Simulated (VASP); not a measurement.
# ZnCu2 (P1) in VASP: further runs, part 2 of 2

VASP 6.6.1. Earlier steps stand in the parts before.

### Step 3. Single point, PBEsol

Input file INCAR:

```
ALGO     = Normal         # electronic algorithm
EDIFF    = 1E-6           # SCF threshold, eV
ENCUT    = 520            # plane-wave cutoff, eV
GGA      = PS             # functional
ISIF     = 2              # what is computed and relaxed
ISMEAR   = 0              # smearing method
LASPH    = T              # aspherical terms in the spheres
LCHARG   = F              # write CHGCAR
LREAL    = F              # projectors in reciprocal space
LWAVE    = F              # write WAVECAR
NBANDS   = 24             # bands
NELM     = 80             # most SCF steps
PREC     = Accurate       # precision mode
SIGMA    = 0.1            # smearing width, eV
```

Input file KPOINTS:

```
k-points
0
Gamma
  4 4 2
```

Input file POSCAR:

```
ZnCu2
1.0
    2.5375797794     -0.0115981594     -0.0350591418
   -1.2788341904      2.2156407759      0.0115947868
   -0.0853928702     -0.0166914713      6.3101088236
Zn Cu
1 2
Direct
   -0.0010596068      0.0026753492      0.0094304986
    0.3154329817      0.6279793371      0.6692065146
    0.6658850160      0.3488944076      0.3426438155
```

Potentials or basis: VASP PAW PBE potentials, release 64 (Zn, Cu).

The run is started by

```
$ cat potpaw_PBE.64/Zn/POTCAR potpaw_PBE.64/Cu/POTCAR > POTCAR
$ mpirun -np 1 vasp_std > vasp.out
```

OUTCAR:

```text
EDIFF = 1E-6
   ENCUT = 520
   GGA = PS
   ISIF = 2
   ISMEAR = 0
   LASPH = T
   LREAL = F
   NELM = 80
   PREC = Accurate

 ion  position               nearest neighbor table
   1  0.999  0.003  0.009-   3 2.53   3 2.56   2 2.56   2 2.59   3 2.61   2 2.66
   2  0.315  0.628  0.669-   3 2.48   3 2.51   1 2.56   1 2.59   3 2.61   1 2.66
   3  0.666  0.349  0.343-   2 2.48   2 2.51   1 2.53   1 2.56   1 2.61   2 2.61

  LATTYP: Found a triclinic cell.
 ALAT       =     2.5378484583
 B/A-ratio  =     1.0080367801
 C/A-ratio  =     2.4866373124
 COS(alpha) =     0.0090053491
 COS(beta)  =     0.0273311035
 COS(gamma) =     0.5038551161

  Lattice vectors:

 A1 = (   2.5375797794,  -0.0115981594,  -0.0350591418)
 A2 = (   1.2788341904,  -2.2156407759,  -0.0115947868)
 A3 = (   0.0853928702,   0.0166914713,  -6.3101088236)

Analysis of symmetry for initial positions (statically):
=====================================================================
 Subroutine PRICEL returns:
 Original cell was already a primitive cell.

 Routine SETGRP: Setting up the symmetry group for a
 triclinic supercell.

 Subroutine GETGRP returns: Found  1 space group operations
 (whereof  1 operations were pure point group operations)
 out of a pool of  2 trial point group operations.

The static configuration has the point symmetry C_1 .

Analysis of symmetry for dynamics (positions and initial velocities):
=====================================================================
 Subroutine PRICEL returns:
 Original cell was already a primitive cell.

 Routine SETGRP: Setting up the symmetry group for a
 triclinic supercell.

 Subroutine GETGRP returns: Found  1 space group operations
 (whereof  1 operations were pure point group operations)
[... 112 lines left out ...]
   EMIN   =  10.00;   EMAX   =-10.00  energy-range for DOS
   EFERMI =   0.00;   METHOD = LEGACY
   ISMEAR =     0;   SIGMA  =   0.10  broadening in eV -4-tet -1-fermi 0-gaus
   EFERMI_NEDOS =   21; number of points for ismear=-14 and -15
   IALGO  =     38    algorithm
   IMIX   =      4    mixing-type and parameters
     AMIX     =   0.40;   BMIX     =  1.00
     AMIX_MAG =   1.60;   BMIX_MAG =  1.00
  volume/ion in A,a.u.               =      11.79        79.58
  Fermi-wavevector in a.u.,A,eV,Ry     =   1.615572  3.052989 35.512208  2.610074
  Thomas-Fermi vector in A             =   2.710298
   LORBIT       =      0    0 simple, 1 ext, 2 COOP (PROOUT), +10 PAW based schemes
   GGA     = PS    functional components
   LHFCALC =     F    Hartree Fock is set to
   AEXX    =    0.0000 exact exchange contribution
   IVDW    =     0    specifies the selected vdW correction
   LEPSILON=     F    determine dielectric tensor
   LRPA    =     F    only Hartree local field effects (RPA)
 non-spin polarized calculation
 Gauss-broadening in eV      SIGMA  =   0.10
  energy-cutoff  :      520.00
  volume of cell :       35.38
 maximum number of plane-waves:       962
 NGX is ok and might be reduce to    20
   NGX =  9   NGY =  9   NGZ = 23

 number of electron      34.0000015 magnetization

 Free energy of the ion-electron system (eV)
  ---------------------------------------------------
  ext. energy  EPLUGINS =         0.00000000
  ---------------------------------------------------
  free energy    TOTEN  =       -10.32130095 eV

  energy without entropy =      -10.31425225  energy(sigma->0) =      -10.31777660

 E-fermi :   6.2668     XC(G=0): -12.9831

 val. band max:        6.2150503068   @ k =   0.5000   0.2500   0.5000
 cond. band min:       6.4144601800   @ k =   0.0000   0.5000   0.5000
 fundamental gap:      0.1994098732
 Fermi energy:         6.2668124334

 k-point     1 :       0.0000    0.0000    0.0000
  band No.  band energies     occupation
      1      -4.1202      2.00000
      2      -1.9472      2.00000
      3      -1.0992      2.00000
      4      -1.0407      2.00000
      5      -0.4773      2.00000
      6      -0.4657      2.00000
[... 529 lines left out ...]
     23      15.8407      0.00000
     24      19.4547      0.00000

------------------------ aborting loop because EDIFF is reached ----------------------------------------

  FORCE on cell =-STRESS in cart. coord.  units (eV):
  Direction    XX          YY          ZZ          XY          YZ          ZX
  --------------------------------------------------------------------------------------
  -------------------------------------------------------------------------------------
  Total        2.5127744      1.4552006     -1.1124696      0.2869124     -0.0093238      0.4484235
  in kB      113.7993603     65.9036058    -50.3818933     12.9937825     -0.4222603     20.3083504
  external PRESSURE =      43.1070243 kB  Pullay stress =       0.0000000 kB

 VOLUME and BASIS-vectors are now :
 -----------------------------------------------------------------------------
  energy-cutoff  :      520.00
  volume of cell :       35.38
      direct lattice vectors                 reciprocal lattice vectors
     2.537579779 -0.011598159 -0.035059142     0.395200925  0.228072825  0.005951437
    -1.278834190  2.215640776  0.011594787     0.002085261  0.452533871  0.001225260
    -0.085392870 -0.016691471  6.310108824     0.002191916  0.000435651  0.158506687

 POSITION                                       TOTAL-FORCE (eV/Angst)
 -----------------------------------------------------------------------------------
      2.53066     -0.00582      0.02452        -0.022298     -0.045917     -0.143065
     -0.05979      1.37655      4.21899         0.014647      0.069306      0.048941
      1.21430      0.75958      2.14282         0.007651     -0.023389      0.094124
 -----------------------------------------------------------------------------------
    total drift:                                0.000772     -0.000335     -0.000488

  FREE ENERGIE OF THE ION-ELECTRON SYSTEM (eV)
  ---------------------------------------------------
  free  energy   TOTEN  =       -10.3213009466 eV

  energy  without entropy=      -10.3142522544  energy(sigma->0) =      -10.31777660
```

stdout:

```text
POSCAR found type information on POSCAR ZnCu
 POSCAR found :  2 types and       3 ions
 scaLAPACK will be used
 -----------------------------------------------------------------------------
|                                                                             |
|                                                                             |
|     You enforced a specific xc type in the INCAR file but a different       |
|     I HOPE YOU KNOW WHAT YOU ARE DOING!                                     |
|                                                                             |
 -----------------------------------------------------------------------------

 LDA part: xc-table for (Slater+PW92), standard interpolation
 POSCAR, INCAR and KPOINTS ok, starting setup
 FFT: planning ... GRIDC
 FFT: planning ... GRID_SOFT
 FFT: planning ... GRID
 WAVECAR not read
 entering main loop
```

Run time: 18 s. Hardware: 1 thread of Intel Xeon Platinum 8559C (Emerald Rapids), shared host; peak memory 0.15 GiB.

Results:

```yaml
Free_energy: -10.3213 eV
Pressure: 4.3 GPa
Largest_force: 0.152 eV/Å
Band_gap_on_the_k_mesh: zero (band 17 reaches 7.65 eV, above the bottom of band 18 at 4.48 eV)
```

Forces on the atoms (eV/Å):
```
Zn  -0.022 -0.046 -0.143
Cu   0.015  0.069  0.049
Cu   0.008 -0.023  0.094
```

Caveat: the k points lie up to 0.72 Å⁻¹ apart; the PAW data sets were made with another functional, which shifts forces and pressure a little.

### Step 4. Single point, PBEsol

Input file INCAR:

```
SYSTEM = ZnCu2
PREC     = Accurate       ! precision mode
ENCUT    = 520            ! plane-wave cutoff, eV
EDIFF    = 1E-6           ! SCF threshold, eV
ISMEAR   = 0              ! smearing method
SIGMA    = 0.1            ! smearing width, eV
LREAL    = .FALSE.        ! projectors in reciprocal space
LASPH    = .TRUE.         ! aspherical terms in the spheres
NELM     = 80             ! most SCF steps
ALGO     = Normal         ! electronic algorithm
ISIF     = 2              ! what is computed and relaxed
LWAVE    = .FALSE.        ! write WAVECAR
LCHARG   = .FALSE.        ! write CHGCAR
GGA      = PS             ! functional
NBANDS   = 24             ! bands
```

Input file KPOINTS:

```
regular mesh
0
G
  6 6 2
  0 0 0
```

POSCAR is that of step 3.

The run is started by

```
$ cat potpaw_PBE.64/Zn/POTCAR potpaw_PBE.64/Cu/POTCAR > POTCAR
$ mpirun -np 1 vasp_std > vasp.out
```

Wall time 20 s (1 thread of Intel Xeon Platinum 8559C (Emerald Rapids), shared host); peak memory 0.16 GiB.

Results (log left out):

| Property | Result |
| --- | --- |
| Free energy | -10.3688 eV |
| Pressure | 4.1 GPa |
| Largest force | 0.178 eV/Å |
| Band gap on the k mesh | zero (band 17 reaches 8.18 eV, above the bottom of band 18 at 4.58 eV) |

Forces on the atoms (eV/Å):
```
Zn  -0.022 -0.042 -0.155
Cu   0.007  0.147  0.012
Cu   0.015 -0.106  0.143
```

Stress tensor (GPa, compression positive):
```
 7.95  1.58  2.20
 1.58  6.03  0.60
 2.20  0.60 -1.61
```

Levels at points of the mesh, in eV from the Fermi level:
```csv
k point,band 15,band 16,band 17,band 18,band 19,band 20
"(0.00, 0.00, 0.00)",-2.36,-2.22,-2.04,-1.91,6.67,7.68
"(0.50, 0.00, 0.00)",-1.55,-0.60,-0.56,0.62,3.30,4.97
"(0.00, 0.50, 0.00)",-1.58,-0.92,-0.72,1.02,3.13,4.30
"(0.50, 0.50, 0.00)",-1.57,-0.59,-0.55,0.84,2.57,4.37
"(0.00, 0.00, 0.50)",-2.24,-2.04,-2.01,-1.89,2.26,15.06
"(0.50, 0.00, 0.50)",-1.63,-1.55,-0.32,0.46,2.81,7.74
"(0.00, 0.50, 0.50)",-1.62,-1.58,-0.09,0.20,2.69,7.56
"(0.50, 0.50, 0.50)",-1.64,-1.57,-0.37,0.60,2.36,7.01
```

Caveat: the k points lie up to 0.50 Å⁻¹ apart; the PAW data sets were made with another functional, which shifts forces and pressure a little.

### Step 5. The runs side by side

```csv
k mesh,gap on the mesh (eV),pressure (GPa),largest force (eV/Å)
4 × 4 × 1,none,6.1,0.15
4 × 4 × 2,none,4.3,0.15
6 × 6 × 2,none,4.1,0.18
```

Alike in all rows: task single point; level PBEsol; potentials or basis VASP PAW PBE potentials, release 64 (Zn, Cu); no spin polarisation; cell as given; cutoff (eV) 520; smearing gaussian 0.1 eV.

Caveats: all runs use coarse meshes; the PAW data sets were made with another functional, which shifts forces and pressure a little.

Total energies depend on the potentials used, so only differences within one code and one set of settings carry meaning.
